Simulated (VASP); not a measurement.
# BeB15N15 (a cell with a defect) in VASP: electric field gradients with PBE

Aim: the electric field gradients of BeB15N15 (a cell with a defect) with PBE.

Everything below comes from runs of VASP 6.6.1. Logs are shortened: lines on timing, memory, paths and dates and some standing lists are left out, and cuts for length are marked.

**1. The cell of the first run**

The cell holds a defect, 31 atoms: a = 6.277 Å, b = 6.277 Å, c = 6.277 Å, α = 109.47°, β = 109.47°, γ = 109.47°.

**2. Electric field gradients, PBE, collinear spin**

File INCAR:

```
  PREC = Accurate
  ENCUT = 520
  EDIFF = 1E-8
  ISMEAR = -1
  SIGMA = 0.01
  LREAL = Auto
  LASPH = T
  NELM = 150
  ALGO = Normal
  ISIF = 2
  LWAVE = F
  LCHARG = F
  ISPIN = 2
  MAGMOM = 0.19 0.01 0 0.04 0.01 0 0 0 0 0 0 0.04 0 0 0.01 0 0.01 0.01 0.01 0.01 0.01 0 0 0.01 0 0 0 0.01 0 0 0
  LORBIT = 11
  NUPDOWN = 1.0
  GGA = PE
  LEFG = T
  NELECT = 123.0
  NBANDS = 86
```

File KPOINTS:

```
Automatic mesh
0
Gamma
  2 2 2
  0.5 0.5 0.5
```

File POSCAR:

```
BeB15N15
1.0
   -3.6241103844      3.6241103844     -3.6241103844
    3.6241103844      3.6241103844      3.6241103844
    3.6241103844     -3.6241103844     -3.6241103844
B Be N
15 1 15
Direct
    0.0105953172      0.0111700401     -0.0040253524
    0.0031964925      0.2515293711      0.7519106421
    0.0041092326      0.5015520230      0.5011956115
   -0.0119175819      0.7513894099      0.2553051946
    0.2511372520      0.0035594154      0.7519386192
    0.2484464145      0.5046573863      0.2529927827
    0.2502724831      0.7537542177      0.0022272283
    0.5012274536      0.0044849500      0.5011622642
    0.5043057190      0.2488283337      0.2529981678
    0.4954221248      0.4957929151     -0.0028694667
    0.4997847048      0.7502102081      0.7495501558
    0.7513858830     -0.0115237188      0.2550839104
    0.7533533795      0.2506233610      0.0021992037
    0.7498859044      0.5001877360      0.7496009377
    0.7509442058      0.7512947636      0.5044514936
    0.2294886500      0.2298794445      0.4736230371
    0.0013707375      0.2561353755     -0.0004604050
    0.0033353454      0.5031720205      0.7523146534
   -0.0018500923      0.7502525284      0.5036559843
    0.2556883805      0.0017594882     -0.0003664205
    0.2466512118      0.2470139788      0.7565074214
    0.2488752280      0.5114334151      0.4985473036
    0.2467623722      0.7586337343      0.2511464392
    0.5027954160      0.0036709608      0.7523001037
    0.5110517598      0.2492464748      0.4985400791
    0.5015038854      0.5018681690      0.2530452302
    0.5015138327      0.7491248558      0.0017398728
    0.7500099621     -0.0014884633      0.5035668390
    0.7582797624      0.2471386809      0.2511203812
    0.7487509473      0.5018025627      0.0017547826
    0.7525704068      0.7529570503      0.7546143705
```

Potentials or basis: VASP PAW PBE potentials, release 64 (B, Be, N).

Command:

```console
$ cat potpaw_PBE.64/B/POTCAR potpaw_PBE.64/Be/POTCAR potpaw_PBE.64/N/POTCAR > POTCAR
$ mpirun -np 1 vasp_std > vasp.out
```

OUTCAR:

```text
PREC = Accurate
   ENCUT = 520
   EDIFF = 1E-8
   ISMEAR = -1
   LREAL = Auto
   LASPH = T
   NELM = 150
   ISIF = 2
   ISPIN = 2
   LORBIT = 11
   NUPDOWN = 1.0
   GGA = PE
   NELECT = 123.0

 ion  position               nearest neighbor table
   1  0.011  0.011  0.996-  17 1.55  20 1.55  31 1.59
   2  0.003  0.252  0.752-  21 1.53  17 1.55  18 1.58  28 1.58
   3  0.004  0.502  0.501-  22 1.52  19 1.57  29 1.57  18 1.57
   4  0.988  0.751  0.255-  19 1.54  30 1.56  23 1.62
   5  0.251  0.004  0.752-  21 1.53  20 1.55  24 1.58  19 1.58
   6  0.248  0.505  0.253-  22 1.53  17 1.57  26 1.59  23 1.60
   7  0.250  0.754  0.002-  20 1.55  23 1.56  18 1.56  27 1.59
   8  0.501  0.004  0.501-  25 1.52  28 1.57  23 1.57  24 1.57
   9  0.504  0.249  0.253-  25 1.53  20 1.57  26 1.59  29 1.60
  10  0.495  0.496  0.997-  21 1.55  27 1.57  30 1.57  26 1.58
  11  0.500  0.750  0.750-  22 1.55  31 1.57  24 1.58  27 1.58
  12  0.751  0.988  0.255-  28 1.54  27 1.56  29 1.62
  13  0.753  0.251  0.002-  17 1.55  29 1.56  24 1.56  30 1.59
  14  0.750  0.500  0.750-  25 1.55  31 1.57  18 1.58  30 1.58
  15  0.751  0.751  0.504-  19 1.56  28 1.56  31 1.56  26 1.57
  16  0.229  0.230  0.474-  22 1.68  25 1.68  21 1.71
  17  0.001  0.256  1.000-   2 1.55   1 1.55  13 1.55   6 1.57
  18  0.003  0.503  0.752-   7 1.56   3 1.57   2 1.58  14 1.58
  19  0.998  0.750  0.504-   4 1.54  15 1.56   3 1.57   5 1.58
  20  0.256  0.002  1.000-   5 1.55   7 1.55   1 1.55   9 1.57
  21  0.247  0.247  0.757-   5 1.53   2 1.53  10 1.55  16 1.71
  22  0.249  0.511  0.499-   3 1.52   6 1.53  11 1.55  16 1.68
  23  0.247  0.759  0.251-   7 1.56   8 1.57   6 1.60   4 1.62
  24  0.503  0.004  0.752-  13 1.56   8 1.57   5 1.58  11 1.58
  25  0.511  0.249  0.499-   8 1.52   9 1.53  14 1.55  16 1.68
  26  0.502  0.502  0.253-  15 1.57  10 1.58   9 1.59   6 1.59
  27  0.502  0.749  0.002-  12 1.56  10 1.57  11 1.58   7 1.59
  28  0.750  0.999  0.504-  12 1.54  15 1.56   8 1.57   2 1.58
  29  0.758  0.247  0.251-  13 1.56   3 1.57   9 1.60  12 1.62
  30  0.749  0.502  0.002-   4 1.56  10 1.57  14 1.58  13 1.59
  31  0.753  0.753  0.755-  15 1.56  11 1.57  14 1.57   1 1.59

  LATTYP: Found a body centered cubic cell.
 ALAT       =     7.2482207688

  Lattice vectors:

 A1 = (  -3.6241103844,   3.6241103844,  -3.6241103844)
 A2 = (   3.6241103844,   3.6241103844,   3.6241103844)
 A3 = (   3.6241103844,  -3.6241103844,  -3.6241103844)

Analysis of symmetry for initial positions (statically):
=====================================================================
 Subroutine PRICEL returns:
 Original cell was already a primitive cell.

 Routine SETGRP: Setting up the symmetry group for a
 body centered cubic supercell.

 Subroutine GETGRP returns: Found  1 space group operations
 (whereof  1 operations were pure point group operations)
 out of a pool of 48 trial point group operations.

The static configuration has the point symmetry C_1 .

Analysis of symmetry for dynamics (positions and initial velocities):
=====================================================================
 Subroutine PRICEL returns:
 Original cell was already a primitive cell.

 Routine SETGRP: Setting up the symmetry group for a
 body centered cubic supercell.

 Subroutine GETGRP returns: Found  1 space group operations
 (whereof  1 operations were pure point group operations)
 out of a pool of 48 trial point group operations.

The dynamic configuration has the point symmetry C_1 .

Analysis of structural, dynamic, and magnetic symmetry:
=====================================================================
 Subroutine PRICEL returns:
 Original cell was already a primitive cell.

 Routine SETGRP: Setting up the symmetry group for a
 body centered cubic supercell.

 Subroutine GETGRP returns: Found  1 space group operations
 (whereof  1 operations were pure point group operations)
 out of a pool of 48 trial point group operations.

[... 178 lines left out ...]
  ---------------------------------------------------
  ext. energy  EPLUGINS =         0.00000000
  ---------------------------------------------------
  free energy    TOTEN  =      -252.02035541 eV

  energy without entropy =     -252.02035541  energy(sigma->0) =     -252.02035541

 E-fermi :   7.3098     XC(G=0): -12.6280

 val. band max:       10.6977189667   @ k =   0.2500   0.2500   0.2500
 cond. band min:      11.4331456541   @ k =  -0.2500   0.2500   0.2500
 fundamental gap:      0.7354266874
 Fermi energy:        10.9395310046

 spin component 1

 k-point     1 :       0.2500    0.2500    0.2500
  band No.  band energies     occupation
      1     -11.8426      1.00000
      2     -11.8147      1.00000
      3     -11.6890      1.00000
      4     -11.0214      1.00000
      5      -8.8157      1.00000
      6      -8.7517      1.00000
[... 293 lines left out ...]
     72      16.0692      0.00000
     73      16.3541      0.00000
 Fermi energy:         7.3098070244

 spin component 2

 k-point     1 :       0.2500    0.2500    0.2500
  band No.  band energies     occupation
      1     -11.8088      1.00000
      2     -11.7974      1.00000
      3     -11.6696      1.00000
      4     -10.9890      1.00000
      5      -8.7811      1.00000
      6      -8.7283      1.00000
[... 293 lines left out ...]
     72      16.1615      0.00000
     73      16.3925      0.00000
 [bands above 73 left out]

------------------------ aborting loop because EDIFF is reached ----------------------------------------

  FORCE on cell =-STRESS in cart. coord.  units (eV):
  Direction    XX          YY          ZZ          XY          YZ          ZX
  --------------------------------------------------------------------------------------
  -------------------------------------------------------------------------------------
  Total       10.3476124     19.5653309     10.4141326     -5.7507144      5.8872120     -1.1383200
  in kB       87.0735987    164.6393097     87.6333559    -48.3913951     49.5400014     -9.5787911
  external PRESSURE =     113.1154214 kB  Pullay stress =       0.0000000 kB

 VOLUME and BASIS-vectors are now :
 -----------------------------------------------------------------------------
  energy-cutoff  :      520.00
  volume of cell :      190.40
      direct lattice vectors                 reciprocal lattice vectors
    -3.624110384  3.624110384 -3.624110384     0.000000000  0.137964893 -0.137964893
     3.624110384  3.624110384  3.624110384     0.137964893  0.137964893  0.000000000
     3.624110384 -3.624110384 -3.624110384     0.137964893  0.000000000 -0.137964893

 POSITION                                       TOTAL-FORCE (eV/Angst)
 -----------------------------------------------------------------------------------
      3.61160     -3.53064     -3.60744         0.024088     -0.044648     -0.033244
      3.62499     -1.80185     -1.82502         0.069448      0.080307      0.084260
      3.61918      0.01618     -0.01360         0.110452     -0.019082     -0.026572
      0.06745      5.37878     -1.78306         0.107065      0.071961      0.054638
      1.82786     -1.80206     -3.62236        -0.084663      0.078714     -0.072892
      1.84541      1.81246      0.01166        -0.007295      0.122130     -0.011175
[... 23 lines left out ...]
     -0.88861      4.52578     -0.90133         0.025509      0.003494     -0.052845
      2.73621      2.72139     -2.73340         0.042519      0.044251     -0.040402
 -----------------------------------------------------------------------------------
    total drift:                               -0.007765      0.001401      0.003800

  FREE ENERGIE OF THE ION-ELECTRON SYSTEM (eV)
  ---------------------------------------------------
  free  energy   TOTEN  =      -252.0203554064 eV

  energy  without entropy=     -252.0203554064  energy(sigma->0) =     -252.02035541

 Electric field gradients (V/A^2)
---------------------------------------------------------------------
 ion       V_xx      V_yy      V_zz      V_xy      V_xz      V_yz
---------------------------------------------------------------------
   1      -1.592     3.138    -1.547     4.687     4.255    -4.746
   2      -0.899     1.025    -0.127     3.198    -2.082     1.866
   3      -0.493    -0.759     1.252     2.394    -1.631     2.725
   4      -2.810     3.040    -0.231     1.320     4.300     1.215
   5      -0.134     1.017    -0.883    -1.877    -2.099    -3.203
   6      -1.214     1.096     0.118     2.842     3.952    -1.197
[... 23 lines left out ...]
  30       2.270    -0.605    -1.665     4.427    -1.462     2.056
  31      -0.054     0.133    -0.079     1.939    -2.019    -1.881
---------------------------------------------------------------------

 Electric field gradients after diagonalization (V/A^2)
 (convention: |V_zz| > |V_xx| > |V_yy|)
----------------------------------------------------------------------
 ion       V_xx      V_yy      V_zz     asymmetry (V_yy - V_xx)/ V_zz
----------------------------------------------------------------------
   1       6.693     2.686    -9.379       0.427
   2       3.430     1.472    -4.903       0.399
   3       3.152     1.516    -4.668       0.350
   4       4.773     1.249    -6.022       0.585
   5       3.433     1.487    -4.920       0.396
   6       3.928     1.896    -5.824       0.349
[... 23 lines left out ...]
  30      -5.487    -0.000     5.487       1.000
  31      -2.088    -1.806     3.893       0.072
----------------------------------------------------------------------

           NMR quadrupolar parameters

 Cq : quadrupolar parameter    Cq=e*Q*V_zz/h
 eta: asymmetry parameters     (V_yy - V_xx)/ V_zz
 Q  : nuclear electric quadrupole moment in mb (millibarn)
----------------------------------------------------------------------
 ion       Cq(MHz)       eta       Q (mb)
----------------------------------------------------------------------
   1      -0.023       0.427       1.000
   2      -0.012       0.399       1.000
   3      -0.011       0.350       1.000
   4      -0.015       0.585       1.000
   5      -0.012       0.396       1.000
   6      -0.014       0.349       1.000
[... 23 lines left out ...]
  30       0.013       1.000       1.000
  31       0.009       0.072       1.000
----------------------------------------------------------------------

 total charge

# of ion       s       p       d       tot
------------------------------------------
    1        0.670   1.315   0.000   1.985
    2        0.685   1.383   0.000   2.069
    3        0.684   1.383   0.000   2.067
    4        0.662   1.246   0.000   1.908
    5        0.685   1.383   0.000   2.068
    6        0.677   1.350   0.000   2.027
[... 23 lines left out ...]
   30        1.215   2.749   0.000   3.964
   31        1.213   2.749   0.000   3.962
--------------------------------------------------
tot         28.858  62.491   0.000  91.349

 magnetization (x)

# of ion       s       p       d       tot
------------------------------------------
    1        0.059   0.254   0.000   0.313
    2        0.004   0.009   0.000   0.013
    3        0.002   0.006   0.000   0.007
    4        0.015   0.051   0.000   0.066
    5        0.004   0.009   0.000   0.013
    6        0.001   0.002   0.000   0.003
[... 23 lines left out ...]
   30        0.000   0.000   0.000   0.001
   31       -0.000  -0.001   0.000  -0.001
--------------------------------------------------
tot          0.124   0.471   0.000   0.595
```

Run time: 3.8 min. Hardware: 1 thread of Intel Xeon 6975P-C (Granite Rapids), shared host; peak memory 0.43 GiB.

Results:

```yaml
Free_energy: -252.0204 eV
Largest_force: 0.181 eV/Å
Net_moment: 1.00 μB per cell
Site_moments: B +0.31, +0.01, +0.07, +0.00, +0.06 (each value once); Be +0.01; N +0.01, +0.00, -0.00 (each value once) μB
Largest_electric_field_gradient_by_atom: B -9.4, -4.9, -4.7, -6.0, -5.8, +2.7, -3.5, -3.2, +0.9 (each value once); Be +5.9; N -4.1, +2.3, -2.5, -36.5, -35.3, +13.1, +2.2, +7.3, +5.6, -2.6, -5.5, +3.9 (each value once) V/Å²
Valence_electrons_inside_the_program's_atomic_spheres: B 1.99, 2.07, 1.91, 2.03, 2.05, 2.04, 2.06 (each value once); Be 1.30; N 3.99, 3.98, 4.00, 4.01, 3.94, 3.96 (each value once)
```

Forces on the atoms (eV/Å):
```
B    0.024 -0.045 -0.033
B    0.069  0.080  0.084
B    0.110 -0.019 -0.027
B    0.107  0.072  0.055
B   -0.085  0.079 -0.073
B   -0.007  0.122 -0.011
B   -0.079 -0.015  0.005
B    0.024 -0.021 -0.111
B    0.011  0.117  0.008
B   -0.007 -0.092  0.002
B    0.037  0.026  0.034
B   -0.044  0.057 -0.112
B   -0.006 -0.011  0.083
B   -0.034  0.025 -0.036
B   -0.052 -0.096  0.053
Be  -0.050 -0.086  0.048
N   -0.009 -0.073 -0.100
N   -0.026 -0.003 -0.007
N   -0.070 -0.004  0.067
N    0.102 -0.070  0.012
N   -0.057  0.155  0.057
N   -0.118 -0.050 -0.127
N    0.008 -0.068  0.046
N    0.008 -0.001  0.027
N    0.127 -0.048  0.114
N    0.008 -0.016 -0.007
N    0.055  0.006 -0.023
N   -0.067  0.000  0.076
N   -0.048 -0.070 -0.009
N    0.026  0.003 -0.053
N    0.043  0.044 -0.040
```

Electric field gradients, principal values (V/Å²):
```csv
atom,least,middle,greatest (by size)
1 B,2.686,6.693,-9.379
2 B,1.472,3.430,-4.903
3 B,1.516,3.152,-4.668
4 B,1.249,4.773,-6.022
5 B,1.487,3.433,-4.920
6 B,1.896,3.928,-5.824
7 B,-1.115,-1.610,2.725
8 B,1.521,3.162,-4.684
9 B,1.887,3.930,-5.817
10 B,1.620,1.870,-3.490
11 B,0.961,2.235,-3.196
12 B,1.141,4.877,-6.019
13 B,-1.108,-1.592,2.700
14 B,0.958,2.226,-3.184
15 B,-0.294,-0.563,0.857
16 Be,-2.900,-2.965,5.865
17 N,0.255,3.842,-4.097
18 N,-0.477,-1.807,2.284
19 N,0.653,1.853,-2.506
20 N,0.180,3.907,-4.087
21 N,17.063,19.412,-36.475
22 N,14.785,20.551,-35.336
23 N,-6.112,-6.942,13.054
24 N,-0.485,-1.741,2.227
25 N,14.729,20.525,-35.255
26 N,-1.884,-5.368,7.252
27 N,-0.108,-5.501,5.609
28 N,0.693,1.883,-2.576
29 N,-6.071,-6.986,13.057
30 N,0.000,-5.487,5.487
31 N,-1.806,-2.088,3.893
```

Caveat: the k points lie up to 0.61 Å⁻¹ apart; the cell carries a net charge on a neutralising background, which shifts energy and pressure; the cell is charged against a uniform background, so pressure and absolute levels hang on convention; without QUAD_EFG the Cq values of the log hold for a quadrupole moment of 1 mb, not for the nuclei; the total moment is fixed, so each spin has its own Fermi level and the state may be an excited one.
